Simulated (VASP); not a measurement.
# La4Hf2O (I4/mmm) in VASP: single point with PBE

Aim: the single point of La4Hf2O with PBE.

Everything below comes from runs of VASP 6.6.1. Logs are shortened: lines on timing, memory, paths and dates and some standing lists are left out, and cuts for length are marked.

### 1 The cell of the first run

It takes space group I4/mmm (No. 139, tetragonal). Conventional cell: a = 7.779 Å, b = 7.779 Å, c = 7.028 Å, α = 90.00°, β = 90.00°, γ = 90.00°. La (site symmetry m2m) has 1 O at 2.48 Å and 1 La at 2.81 Å and 2 Hf at 3.27 Å within 3.3 Å. Hf (site symmetry 4mm) has 1 O at 2.12 Å and 1 Hf at 2.79 Å within 2.8 Å. O (site symmetry 4/mmm) has 2 Hf at 2.12 Å and 4 La at 2.48 Å within 2.8 Å.

The cell was generated, and may not be a known phase.

### 2 Single point, PBE

INCAR

```
ALGO = Normal ; EDIFF = 1E-6
ENCUT = 600 ; GGA = PE
GGA_COMPAT = False ; ISIF = 2
ISMEAR = 0 ; LASPH = True
LCHARG = True ; LELF = True
LMAXMIX = 6 ; LREAL = False
LVHAR = True ; LWAVE = False
NBANDS = 44 ; NELM = 200
PREC = Accurate ; SIGMA = 0.2
```

KPOINTS

```
k-points
0
Gamma
  3 3 3
```

POSCAR

```
La4Hf2O
1.0
   -3.8894471605      3.8894471605      3.5139623926
    3.8894471605     -3.8894471605      3.5139623926
    3.8894471605      3.8894471605     -3.5139623926
La Hf O
4 2 1
Direct
    0.5000000000      0.8193086486      0.3193086486
    0.5000000000      0.1806913514      0.6806913514
    0.8193086486      0.5000000000      0.3193086486
    0.1806913514      0.5000000000      0.6806913514
    0.1984201142      0.1984201142      0.0000000000
    0.8015798858      0.8015798858      0.0000000000
    0.5000000000      0.5000000000      0.0000000000
```

Potentials or basis: VASP PAW PBE potentials, release 64 (La, Hf_pv, O).

Run with:

```bash
$ cat potpaw_PBE.64/La/POTCAR potpaw_PBE.64/Hf_pv/POTCAR potpaw_PBE.64/O/POTCAR > POTCAR
$ mpirun -np 1 vasp_std > vasp.out
```

OUTCAR:

```text
EDIFF = 1E-6
   ENCUT = 600
   GGA = PE
   ISIF = 2
   ISMEAR = 0
   LASPH = True
   LREAL = False
   NELM = 200
   PREC = Accurate

 ion  position               nearest neighbor table
   1  0.500  0.819  0.319-   7 2.48   2 2.81   6 3.27   5 3.27   4 3.51   3 3.51
   2  0.500  0.181  0.681-   7 2.48   1 2.81   5 3.27   6 3.27   3 3.51   4 3.51
   3  0.819  0.500  0.319-   7 2.48   4 2.81   6 3.27   5 3.27   2 3.51   1 3.51
   4  0.181  0.500  0.681-   7 2.48   3 2.81   5 3.27   6 3.27   2 3.51   1 3.51
   5  0.198  0.198  0.000-   7 2.12   6 2.79   2 3.27   4 3.27   3 3.27   1 3.27
   6  0.802  0.802  0.000-   7 2.12   5 2.79   1 3.27   3 3.27   2 3.27   4 3.27
   7  0.500  0.500  0.000-   5 2.12   6 2.12   3 2.48   4 2.48   1 2.48   2 2.48

  LATTYP: Found a body centered tetragonal cell.
 ALAT       =     7.7788943210
 C/A-ratio  =     0.9034606327

  Lattice vectors:

 A1 = (  -3.8894471605,   3.8894471605,   3.5139623926)
 A2 = (   3.8894471605,  -3.8894471605,   3.5139623926)
 A3 = (   3.8894471605,   3.8894471605,  -3.5139623926)

Analysis of symmetry for initial positions (statically):
=====================================================================
 Subroutine PRICEL returns:
 Original cell was already a primitive cell.

 Routine SETGRP: Setting up the symmetry group for a
 body centered tetragonal supercell.

 Subroutine GETGRP returns: Found 16 space group operations
 (whereof 16 operations were pure point group operations)
 out of a pool of 16 trial point group operations.

The static configuration has the point symmetry D_4h.

Analysis of symmetry for dynamics (positions and initial velocities):
=====================================================================
 Subroutine PRICEL returns:
 Original cell was already a primitive cell.

 Routine SETGRP: Setting up the symmetry group for a
 body centered tetragonal supercell.

 Subroutine GETGRP returns: Found 16 space group operations
 (whereof 16 operations were pure point group operations)
 out of a pool of 16 trial point group operations.

The dynamic configuration has the point symmetry D_4h.

 Subroutine INISYM returns: Found 16 space group operations
 (whereof 16 operations are pure point group operations),
 and found     1 'primitive' translations

----------------------------------------------------------------------------------------

                                     Primitive cell

  volume of cell :     212.6341

  direct lattice vectors                    reciprocal lattice vectors
    -3.889447161  3.889447161  3.513962393     0.000000000  0.128552974  0.142289514
     3.889447161 -3.889447161  3.513962393     0.128552974  0.000000000  0.142289514
     3.889447161  3.889447161 -3.513962393     0.128552974  0.128552974  0.000000000

  length of vectors
     6.527137974  6.527137974  6.527137974     0.191760718  0.191760718  0.181801359

  position of ions in fractional coordinates (direct lattice)
     0.500000000  0.819308649  0.319308649
     0.500000000  0.180691351  0.680691351
     0.819308649  0.500000000  0.319308649
     0.180691351  0.500000000  0.680691351
     0.198420114  0.198420114  0.000000000
     0.801579886  0.801579886  0.000000000
     0.500000000  0.500000000  0.000000000

  ion indices of the primitive-cell ions
   primitive index   ion index
                 1           1
                 2           2
                 3           3
                 4           4
                 5           5
                 6           6
                 7           7

----------------------------------------------------------------------------------------

 KPOINTS: k-points

Automatic generation of k-mesh.
 Grid dimensions read from file:
 generate k-points for:    3    3    3

 Generating k-lattice:

  Cartesian coordinates                     Fractional coordinates (reciprocal lattice)
     0.000000000  0.042850991  0.047429838     0.333333333  0.000000000  0.000000000
     0.042850991  0.000000000  0.047429838     0.000000000  0.333333333  0.000000000
     0.042850991  0.042850991  0.000000000     0.000000000  0.000000000  0.333333333

  Length of vectors
     0.063920239  0.063920239  0.060600453

  Shift w.r.t. Gamma in fractional coordinates (k-lattice)
     0.000000000  0.000000000  0.000000000

 Subroutine IBZKPT returns following result:
 ===========================================

 Found      6 irreducible k-points:

 Following reciprocal coordinates:
            Coordinates               Weight
  0.000000  0.000000  0.000000      1.000000
  0.333333 -0.000000  0.000000      8.000000
  0.333333  0.333333  0.000000      8.000000
 -0.333333  0.333333  0.000000      4.000000
 -0.333333  0.333333  0.333333      4.000000
 -0.333333 -0.333333  0.333333      2.000000
   k-points           NKPTS =      6   k-points in BZ     NKDIM =      6   number of bands    NBANDS=     44
   number of dos      NEDOS =    301   number of ions     NIONS =      7
   total plane-waves  NPLWV = 157464
   dimension x,y,z NGX =    54 NGY =   54 NGZ =   54
   dimension x,y,z NGXF=   108 NGYF=  108 NGZF=  108
   ions per type =               4   2   1
   NGX,Y,Z   is equivalent  to a cutoff of  13.75, 13.75, 13.75 a.u.
   NGXF,Y,Z  is equivalent  to a cutoff of  27.51, 27.51, 27.51 a.u.
 SYSTEM =  unknown system
   PREC   = accura    normal or accurate (medium, high low for compatibility)
   ISTART =      0    job   : 0-new  1-cont  2-samecut
   ICHARG =      2    charge: 1-file 2-atom 10-const
   ISPIN  =      1    spin polarized calculation?
   LNONCOLLINEAR =      F non collinear calculations
   LSORBIT =      F    spin-orbit coupling
   LASPH  =      T    aspherical Exc in radial PAW
   ENCUT  =  600.0 eV  44.10 Ry    6.64 a.u.  13.04 13.04 13.04*2*pi/ulx,y,z
   NELM   =    200;   NELMIN=  2; NELMDL= -5     # of ELM steps
   EDIFF  = 0.1E-05   stopping-criterion for ELM
   LREAL  =      F    real-space projection
[... 7 lines left out ...]
   TEBEG  =    0.0;   TEEND  =   0.0 temperature during run
   PSTRESS=    0.0 pullay stress
   NELECT =      70.0000    total number of electrons
   NUPDOWN=      -1.0000    fix difference up-down
   EMIN   =  10.00;   EMAX   =-10.00  energy-range for DOS
   EFERMI =   0.00;   METHOD = LEGACY
   ISMEAR =     0;   SIGMA  =   0.20  broadening in eV -4-tet -1-fermi 0-gaus
   EFERMI_NEDOS =   21; number of points for ismear=-14 and -15
   IALGO  =     38    algorithm
   IMIX   =      4    mixing-type and parameters
     AMIX     =   0.40;   BMIX     =  1.00
     AMIX_MAG =   1.60;   BMIX_MAG =  1.00
  volume/ion in A,a.u.               =      30.38       204.99
  Fermi-wavevector in a.u.,A,eV,Ry     =   1.130394  2.136135 17.385400  1.277791
  Thomas-Fermi vector in A             =   2.267090
   LORBIT       =      0    0 simple, 1 ext, 2 COOP (PROOUT), +10 PAW based schemes
   GGA     = PE    functional components
   LHFCALC =     F    Hartree Fock is set to
   AEXX    =    0.0000 exact exchange contribution
   IVDW    =     0    specifies the selected vdW correction
   LEPSILON=     F    determine dielectric tensor
   LRPA    =     F    only Hartree local field effects (RPA)
 non-spin polarized calculation
 Gauss-broadening in eV      SIGMA  =   0.20
  energy-cutoff  :      600.00
  volume of cell :      212.63
 maximum number of plane-waves:      7114
 NGX is ok and might be reduce to    54

 number of electron      69.9999998 magnetization

 Free energy of the ion-electron system (eV)
  ---------------------------------------------------
  ext. energy  EPLUGINS =         0.00000000
  ---------------------------------------------------
  free energy    TOTEN  =       -44.85523474 eV

  energy without entropy =      -44.70514707  energy(sigma->0) =      -44.78019091

 E-fermi :   6.2377     XC(G=0):  -9.6827

 val. band max:        6.2321317781   @ k =  -0.3333   0.3333   0.0000
 cond. band min:       6.2821649145   @ k =   0.0000   0.0000   0.0000
 fundamental gap:      0.0500331365
 Fermi energy:         6.2376720708

 k-point     1 :       0.0000    0.0000    0.0000
  band No.  band energies     occupation
      1     -26.7180      2.00000
      2     -26.4987      2.00000
      3     -26.0536      2.00000
      4     -26.0536      2.00000
      5     -25.4992      2.00000
      6     -24.8874      2.00000
[... 36 lines left out ...]
     43       7.3756      0.00000
     44       7.7564      0.00000

 k-point     2 :       0.3333   -0.0000    0.0000
  band No.  band energies     occupation
      1     -26.6631      2.00000
      2     -26.5538      2.00000
      3     -26.0546      2.00000
      4     -26.0540      2.00000
      5     -25.4592      2.00000
      6     -24.8966      2.00000
[... 36 lines left out ...]
     43       7.5588      0.00000
     44       7.8466      0.00000

 k-point     3 :       0.3333    0.3333    0.0000
  band No.  band energies     occupation
      1     -26.6110      2.00000
      2     -26.5949      2.00000
      3     -26.1394      2.00000
      4     -25.9856      2.00000
      5     -25.4557      2.00000
      6     -24.8970      2.00000
[... 36 lines left out ...]
     43       7.7028      0.00000
     44       7.8927      0.00000

 k-point     4 :      -0.3333    0.3333    0.0000
  band No.  band energies     occupation
      1     -26.6524      2.00000
      2     -26.5545      2.00000
      3     -26.1525      2.00000
      4     -25.9852      2.00000
      5     -25.4737      2.00000
      6     -24.8919      2.00000
[... 36 lines left out ...]
     43       7.7310      0.00000
     44       7.7320      0.00000

 k-point     5 :      -0.3333    0.3333    0.3333
  band No.  band energies     occupation
      1     -26.6313      2.00000
      2     -26.5916      2.00000
      3     -26.0616      2.00000
      4     -26.0554      2.00000
      5     -25.4830      2.00000
      6     -24.8907      2.00000
[... 36 lines left out ...]
     43       7.4368      0.00000
     44       7.8345      0.00000

 k-point     6 :      -0.3333   -0.3333    0.3333
  band No.  band energies     occupation
      1     -26.6757      2.00000
      2     -26.5382      2.00000
      3     -26.0550      2.00000
      4     -26.0550      2.00000
      5     -25.4615      2.00000
      6     -24.8954      2.00000
[... 36 lines left out ...]
     43       7.5002      0.00000
     44       7.5679      0.00000

------------------------ aborting loop because EDIFF is reached ----------------------------------------

  FORCE on cell =-STRESS in cart. coord.  units (eV):
  Direction    XX          YY          ZZ          XY          YZ          ZX
  --------------------------------------------------------------------------------------
  -------------------------------------------------------------------------------------
  Total        0.5244748      0.5244748     -0.2803160      0.0000000      0.0000000      0.0000000
  in kB        3.9518672      3.9518672     -2.1121544      0.0000000      0.0000000      0.0000000
  external PRESSURE =       1.9305266 kB  Pullay stress =       0.0000000 kB

 VOLUME and BASIS-vectors are now :
 -----------------------------------------------------------------------------
  energy-cutoff  :      600.00
  volume of cell :      212.63
      direct lattice vectors                 reciprocal lattice vectors
    -3.889447161  3.889447161  3.513962393     0.000000000  0.128552974  0.142289514
     3.889447161 -3.889447161  3.513962393     0.128552974  0.000000000  0.142289514
     3.889447161  3.889447161 -3.513962393     0.128552974  0.128552974  0.000000000

 POSITION                                       TOTAL-FORCE (eV/Angst)
 -----------------------------------------------------------------------------------
      2.48387      0.00000      3.51396        -0.030592     -0.000000     -0.000000
      1.40558      3.88945      0.00000         0.030592     -0.000000     -0.000000
      0.00000      2.48387      3.51396         0.000000     -0.030592     -0.000000
      3.88945      1.40558      0.00000         0.000000      0.030592     -0.000000
      0.00000      0.00000      1.39448         0.000000     -0.000000      0.092021
      0.00000      0.00000      5.63344         0.000000     -0.000000     -0.092021
      0.00000      0.00000      3.51396         0.000000     -0.000000     -0.000000
 -----------------------------------------------------------------------------------
    total drift:                                0.000000     -0.000000     -0.000000

  FREE ENERGIE OF THE ION-ELECTRON SYSTEM (eV)
  ---------------------------------------------------
  free  energy   TOTEN  =       -44.8552347367 eV

  energy  without entropy=      -44.7051470736  energy(sigma->0) =      -44.78019091
```

It took 3.2 min on 1 thread of Intel Xeon 8481C, shared host; peak memory 0.44 GiB.

What came out:

```
Free energy            : -44.8552 eV
Pressure               : 0.2 GPa
Largest force          : 0.092 eV/Å
Band gap on the k mesh : zero (bands 35 and 36 overlap by 0.28 eV)
```

Forces on the atoms (eV/Å):
```
La  -0.031  0.000  0.000
La   0.031  0.000  0.000
La   0.000 -0.031  0.000
La   0.000  0.031  0.000
Hf   0.000  0.000  0.092
Hf   0.000  0.000 -0.092
O    0.000  0.000  0.000
```

Stress tensor (GPa, compression positive):
```
 0.40  0.00  0.00
 0.00  0.40  0.00
 0.00  0.00 -0.21
```

Levels at points of the mesh, in eV from the Fermi level:
```
           k point  band 33  band 34  band 35  band 36  band 37  band 38
(0.00, 0.00, 0.00)    -0.28    -0.26    -0.18     0.04     0.41     0.41
```

Caveat: the k points lie up to 0.40 Å⁻¹ apart; spin-orbit coupling is left out, which moves the levels of the heavy elements.

The gap in the log of VASP goes by the Fermi energy; the results here count the filled bands.